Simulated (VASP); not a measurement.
# GaN (I4mm) in VASP: single point with r2SCAN

Aim: the single point of GaN with r2SCAN.

Everything below comes from runs of VASP 6.6.1. Logs are shortened: lines on timing, memory, paths and dates and some standing lists are left out, and cuts for length are marked.

### Step 1. The cell of the first run

Symmetry: I4mm, No. 107, tetragonal system. The conventional cell has a = 3.020 Å, b = 3.020 Å, c = 4.270 Å, α = 90.00°, β = 90.00°, γ = 90.00°. Ga (site symmetry 4mm) has 6 N at 2.09 to 2.18 Å within 2.8 Å. N (site symmetry 4mm) has 6 Ga at 2.09 to 2.18 Å within 2.8 Å.

### Step 2. Single point, r2SCAN (one atom moved)

Contents of POSCAR:

```
GaN
1.0
    0.0000000000      2.1352350000      2.1352350000
    2.1352350000      0.0000000000      2.1352350000
    2.1352350000      2.1352350000      0.0000000000
Ga N
1 1
Direct
    0.0000000000      0.0000000000      0.0000000000
    0.5105374818      0.5105374818      0.4894625182
```

Contents of INCAR.step1:

```
SYSTEM = GaN
PREC = Accurate
ENCUT = 1460
ISMEAR = 0
SIGMA = 0.02
LREAL = .FALSE.
LASPH = .TRUE.
NELM = 120
NBANDS = 16
GGA = PE
ALGO = Normal
EDIFF = 1E-5
LWAVE = .TRUE.
LCHARG = .FALSE.
GGA_COMPAT = .FALSE.
```

Contents of INCAR.step2:

```
SYSTEM = GaN
PREC = Accurate
ENCUT = 1460
EDIFF = 1E-6
ISMEAR = 0
SIGMA = 0.02
LREAL = .FALSE.
LASPH = .TRUE.
NELM = 120
ALGO = Normal
ISIF = 2
LWAVE = .FALSE.
LCHARG = .FALSE.
METAGGA = R2SCAN
LMIXTAU = .TRUE.
NBANDS = 16
ISTART = 1
GGA_COMPAT = .FALSE.
```

Contents of KPOINTS:

```
Automatic mesh
0
G
  12 12 12
  0 0 0
```

Potentials or basis: VASP PAW PBE potentials, release 64 (Ga_d, N_h).

Launch:

```console
cat potpaw_PBE.64/Ga_d/POTCAR potpaw_PBE.64/N_h/POTCAR > POTCAR
cp INCAR.step1 INCAR
mpirun -np 1 vasp_std > vasp.out
cp INCAR.step2 INCAR
mpirun -np 1 vasp_std > vasp.out
```

OUTCAR:

```text
SYSTEM = GaN
   PREC = Accurate
   ENCUT = 1460
   EDIFF = 1E-6
   ISMEAR = 0
   LREAL = .FALSE.
   LASPH = .TRUE.
   NELM = 120
   ISIF = 2
   METAGGA = R2SCAN
   ISTART = 1

 ion  position               nearest neighbor table
   1  0.000  0.000  0.000-   2 2.09   2 2.14   2 2.14   2 2.14   2 2.14   2 2.18
   2  0.511  0.511  0.489-   1 2.09   1 2.14   1 2.14   1 2.14   1 2.14   1 2.18

  LATTYP: Found a face centered cubic cell.
 ALAT       =     4.2704700000

  Lattice vectors:

 A1 = (   0.0000000000,   2.1352350000,   2.1352350000)
 A2 = (   2.1352350000,   0.0000000000,   2.1352350000)
 A3 = (   2.1352350000,   2.1352350000,   0.0000000000)

Analysis of symmetry for initial positions (statically):
=====================================================================
 Subroutine PRICEL returns:
 Original cell was already a primitive cell.

 Routine SETGRP: Setting up the symmetry group for a
 face centered cubic supercell.

 Subroutine GETGRP returns: Found  8 space group operations
 (whereof  8 operations were pure point group operations)
 out of a pool of 48 trial point group operations.

The static configuration has the point symmetry C_4v.

Analysis of symmetry for dynamics (positions and initial velocities):
=====================================================================
 Subroutine PRICEL returns:
 Original cell was already a primitive cell.

 Routine SETGRP: Setting up the symmetry group for a
 face centered cubic supercell.

 Subroutine GETGRP returns: Found  8 space group operations
 (whereof  8 operations were pure point group operations)
 out of a pool of 48 trial point group operations.

The dynamic configuration has the point symmetry C_4v.

 Subroutine INISYM returns: Found  8 space group operations
 (whereof  8 operations are pure point group operations),
 and found     1 'primitive' translations

----------------------------------------------------------------------------------------

                                     Primitive cell

  volume of cell :      19.4700

  direct lattice vectors                    reciprocal lattice vectors
     0.000000000  2.135235000  2.135235000    -0.234166263  0.234166263  0.234166263
     2.135235000  0.000000000  2.135235000     0.234166263 -0.234166263  0.234166263
     2.135235000  2.135235000  0.000000000     0.234166263  0.234166263 -0.234166263

  length of vectors
     3.019678296  3.019678296  3.019678296     0.405587864  0.405587864  0.405587864

  position of ions in fractional coordinates (direct lattice)
     0.000000000  0.000000000  0.000000000
     0.510537482  0.510537482  0.489462518

  ion indices of the primitive-cell ions
   primitive index   ion index
                 1           1
                 2           2

----------------------------------------------------------------------------------------

 KPOINTS: Automatic mesh

Automatic generation of k-mesh.
 Grid dimensions read from file:
 generate k-points for:   12   12   12

 Generating k-lattice:

  Cartesian coordinates                     Fractional coordinates (reciprocal lattice)
    -0.019513855  0.019513855  0.019513855     0.083333333  0.000000000  0.000000000
     0.019513855 -0.019513855  0.019513855     0.000000000  0.083333333  0.000000000
     0.019513855  0.019513855 -0.019513855     0.000000000  0.000000000  0.083333333

  Length of vectors
     0.033798989  0.033798989  0.033798989

  Shift w.r.t. Gamma in fractional coordinates (k-lattice)
     0.000000000  0.000000000  0.000000000

 Subroutine IBZKPT returns following result:
 ===========================================

 Found    163 irreducible k-points:

 Following reciprocal coordinates:
            Coordinates               Weight
  0.000000  0.000000  0.000000      1.000000
  0.083333  0.000000  0.000000      8.000000
  0.166667  0.000000  0.000000      8.000000
  0.250000  0.000000  0.000000      8.000000
  0.333333  0.000000  0.000000      8.000000
  0.416667  0.000000  0.000000      8.000000
[... 16 lines left out ...]
  0.000000 -0.333333  0.083333     16.000000
 -0.250000  0.083333  0.000000      8.000000
 [... further k-points ...]
   k-points           NKPTS =    163   k-points in BZ     NKDIM =    163   number of bands    NBANDS=     16
   number of dos      NEDOS =    301   number of ions     NIONS =      2
   total plane-waves  NPLWV =  64000
   dimension x,y,z NGX =    40 NGY =   40 NGZ =   40
   dimension x,y,z NGXF=    80 NGYF=   80 NGZF=   80
   ions per type =               1   1
   NGX,Y,Z   is equivalent  to a cutoff of  22.02, 22.02, 22.02 a.u.
   NGXF,Y,Z  is equivalent  to a cutoff of  44.04, 44.04, 44.04 a.u.
 SYSTEM =  GaN
   PREC   = accura    normal or accurate (medium, high low for compatibility)
   ISTART =      1    job   : 0-new  1-cont  2-samecut
   ICHARG =      0    charge: 1-file 2-atom 10-const
   ISPIN  =      1    spin polarized calculation?
   LNONCOLLINEAR =      F non collinear calculations
   LSORBIT =      F    spin-orbit coupling
   LASPH  =      T    aspherical Exc in radial PAW
   ENCUT  = 1460.0 eV 107.31 Ry   10.36 a.u.   9.41  9.41  9.41*2*pi/ulx,y,z
   NELM   =    120;   NELMIN=  2; NELMDL=  0     # of ELM steps
   EDIFF  = 0.1E-05   stopping-criterion for ELM
   LREAL  =      F    real-space projection
   EDIFFG = 0.1E-04   stopping-criterion for IOM
   NSW    =      0    number of steps for IOM
   IBRION =     -1    ionic relax: 0-MD 1-quasi-New 2-CG
   NFREE  =      0    steps in history (QN), initial steepest desc. (CG)
   ISIF   =      2    stress and relaxation
   ISYM   =      2    0-nonsym 1-usesym 2-fastsym
   POTIM  = 0.5000    time-step for ionic-motion
   TEBEG  =    0.0;   TEEND  =   0.0 temperature during run
   PSTRESS=    0.0 pullay stress
   NELECT =      18.0000    total number of electrons
   NUPDOWN=      -1.0000    fix difference up-down
   EMIN   =  10.00;   EMAX   =-10.00  energy-range for DOS
   EFERMI =   0.00;   METHOD = LEGACY
   ISMEAR =     0;   SIGMA  =   0.02  broadening in eV -4-tet -1-fermi 0-gaus
   EFERMI_NEDOS =   21; number of points for ismear=-14 and -15
   IALGO  =     38    algorithm
   IMIX   =      4    mixing-type and parameters
     AMIX     =   0.40;   BMIX     =  1.00
     AMIX_MAG =   1.60;   BMIX_MAG =  1.00
  volume/ion in A,a.u.               =       9.74        65.70
  Fermi-wavevector in a.u.,A,eV,Ry     =   1.594814  3.013761 34.605481  2.543431
  Thomas-Fermi vector in A             =   2.692830
   LORBIT       =      0    0 simple, 1 ext, 2 COOP (PROOUT), +10 PAW based schemes
   METAGGA = R2SCAN    functional components
   LHFCALC =     F    Hartree Fock is set to
   AEXX    =    0.0000 exact exchange contribution
   IVDW    =     0    specifies the selected vdW correction
   LEPSILON=     F    determine dielectric tensor
   LRPA    =     F    only Hartree local field effects (RPA)
 non-spin polarized calculation
 Gauss-broadening in eV      SIGMA  =   0.02
  energy-cutoff  :     1460.00
  volume of cell :       19.47
 maximum number of plane-waves:      2488
 NGX is ok and might be reduce to    40

 number of electron      18.0000000 magnetization

 Free energy of the ion-electron system (eV)
  ---------------------------------------------------
  ext. energy  EPLUGINS =         0.00000000
  ---------------------------------------------------
  free energy    TOTEN  =       -20.96284405 eV

  energy without entropy =      -20.96284405  energy(sigma->0) =      -20.96284405

 E-fermi :   7.8140     XC(G=0): -13.9657

 val. band max:        7.6379741264   @ k =  -0.1667   0.1667   0.0000
 cond. band min:       8.5288535139   @ k =   0.0000   0.5000   0.5000
 fundamental gap:      0.8908793874
 Fermi energy:         7.8140269576

 k-point     1 :       0.0000    0.0000    0.0000
  band No.  band energies     occupation
      1     -10.1346      2.00000
      2      -6.7831      2.00000
      3      -6.7831      2.00000
      4      -6.7824      2.00000
      5      -6.7225      2.00000
      6      -6.7198      2.00000
[... 8 lines left out ...]
     15      24.1437      0.00000
     16      24.1437      0.00000

 k-point     2 :       0.0833    0.0000    0.0000
  band No.  band energies     occupation
      1     -10.0029      2.00000
      2      -6.7878      2.00000
      3      -6.7772      2.00000
      4      -6.7765      2.00000
      5      -6.7307      2.00000
      6      -6.7283      2.00000
[... 8 lines left out ...]
     15      24.1070      0.00000
     16      24.2510      0.00000

 k-point     3 :       0.1667    0.0000    0.0000
  band No.  band energies     occupation
      1      -9.6180      2.00000
      2      -6.8042      2.00000
      3      -6.7937      2.00000
      4      -6.7901      2.00000
      5      -6.7193      2.00000
      6      -6.7184      2.00000
[... 8 lines left out ...]
     15      24.7735      0.00000
     16      24.7860      0.00000

 k-point     4 :       0.2500    0.0000    0.0000
  band No.  band energies     occupation
      1      -9.0158      2.00000
      2      -6.8492      2.00000
      3      -6.8444      2.00000
      4      -6.8132      2.00000
      5      -6.6765      2.00000
      6      -6.6761      2.00000
[... 8 lines left out ...]
     15      26.0661      0.00000
     16      26.0710      0.00000
[... 324 lines left out ...]
 k-point    22 :      -0.3333    0.0833    0.0000
  band No.  band energies     occupation
      1      -8.0528      2.00000
      2      -6.9164      2.00000
      3      -6.9073      2.00000
      4      -6.7908      2.00000
      5      -6.6333      2.00000
      6      -6.5188      2.00000
[... 8 lines left out ...]
     15      27.3605      0.00000
     16      29.7119      0.00000

 k-point    23 :       0.0000   -0.3333    0.0833
  band No.  band energies     occupation
      1      -8.0515      2.00000
      2      -6.9170      2.00000
      3      -6.9073      2.00000
      4      -6.7912      2.00000
      5      -6.6335      2.00000
      6      -6.5193      2.00000
[... 8 lines left out ...]
     15      27.3657      0.00000
     16      29.7009      0.00000

 k-point    24 :      -0.2500    0.0833    0.0000
  band No.  band energies     occupation
      1      -8.7172      2.00000
      2      -6.8731      2.00000
      3      -6.8623      2.00000
      4      -6.8057      2.00000
      5      -6.6819      2.00000
      6      -6.5979      2.00000
[... 8 lines left out ...]
     15      25.5115      0.00000
     16      28.1492      0.00000

 [... further k-points ...]

------------------------ aborting loop because EDIFF is reached ----------------------------------------

  FORCE on cell =-STRESS in cart. coord.  units (eV):
  Direction    XX          YY          ZZ          XY          YZ          ZX
  --------------------------------------------------------------------------------------
  -------------------------------------------------------------------------------------
  Total       -0.9286612     -0.9286612     -0.8195824      0.0000000     -0.0000000      0.0000000
  in kB      -76.4189106    -76.4189106    -67.4428900      0.0000000     -0.0000000      0.0000000
  external PRESSURE =     -73.4269037 kB  Pullay stress =       0.0000000 kB

 VOLUME and BASIS-vectors are now :
 -----------------------------------------------------------------------------
  energy-cutoff  :     1460.00
  volume of cell :       19.47
      direct lattice vectors                 reciprocal lattice vectors
     0.000000000  2.135235000  2.135235000    -0.234166263  0.234166263  0.234166263
     2.135235000  0.000000000  2.135235000     0.234166263 -0.234166263  0.234166263
     2.135235000  2.135235000  0.000000000     0.234166263  0.234166263 -0.234166263

 POSITION                                       TOTAL-FORCE (eV/Angst)
 -----------------------------------------------------------------------------------
      0.00000      0.00000      0.00000         0.000000      0.000000      0.090148
      2.13524      2.13524      2.18023         0.000000      0.000000     -0.090148
 -----------------------------------------------------------------------------------
    total drift:                               -0.000000     -0.000000      0.000870

  FREE ENERGIE OF THE ION-ELECTRON SYSTEM (eV)
  ---------------------------------------------------
  free  energy   TOTEN  =       -20.9628440463 eV

  energy  without entropy=      -20.9628440463  energy(sigma->0) =      -20.96284405
```

Wall time 13 min (1 thread of Intel Xeon Platinum 8488C (Sapphire Rapids), shared host); peak memory 0.44 GiB.

Results:

```
Free energy            : -20.9628 eV
Pressure               : -7.3 GPa
Largest force          : 0.090 eV/Å
Band gap on the k mesh : 0.89 eV (least direct gap 2.91 eV)
```

Forces in eV/Å, atoms in the order of the input:
```
Ga   0.000  0.000  0.090
N    0.000  0.000 -0.090
```

Stress tensor (GPa, compression positive):
```
-7.64  0.00  0.00
 0.00 -7.64  0.00
 0.00  0.00 -6.74
```

Caveat: the cell differs from its parent crystal (one atom moved); the cell stands under tension; the PAW data sets were made with another functional, which shifts forces and pressure a little. A k mesh can miss the band edges.
